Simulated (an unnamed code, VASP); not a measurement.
**Ba: VASP beside the unnamed code**

```xyz
3
Lattice="7.0807 0.0000 0.0000 -3.5403 6.1321 0.0000 0.0000 0.0000 4.2145" Properties=species:S:1:pos:R:3 pbc="T T T"
Ba    0.0000    0.0000    4.2145
Ba    0.0000    4.0880    2.1072
Ba    3.5403    2.0440    2.1072
```

Alike in both runs: task single point; functional PBEsol; k mesh 7 × 7 × 10; occupations fermi-dirac, width 0.1 eV; no spin polarisation.

|  | VASP | unnamed code |
| --- | --- | --- |
| version | VASP 6.6.1 | unnamed code |
| potentials or method | VASP PAW PBE potentials, release 64 (Ba_sv) | plane waves (420 eV) with PAW, scalar-relativistic |
| plane-wave cutoff (eV) | 520 | 420 |
| valence electrons in the cell | 30 | 30 |

|  | VASP | unnamed code | unnamed code less VASP |
| --- | --- | --- | --- |
| pressure (GPa) | -0.3 | -0.3 | -0.07 |

VASP's potentials were made for PBE, not for PBEsol, and the unnamed code warns of the same on its side.

Neither program's run includes spin-orbit coupling.
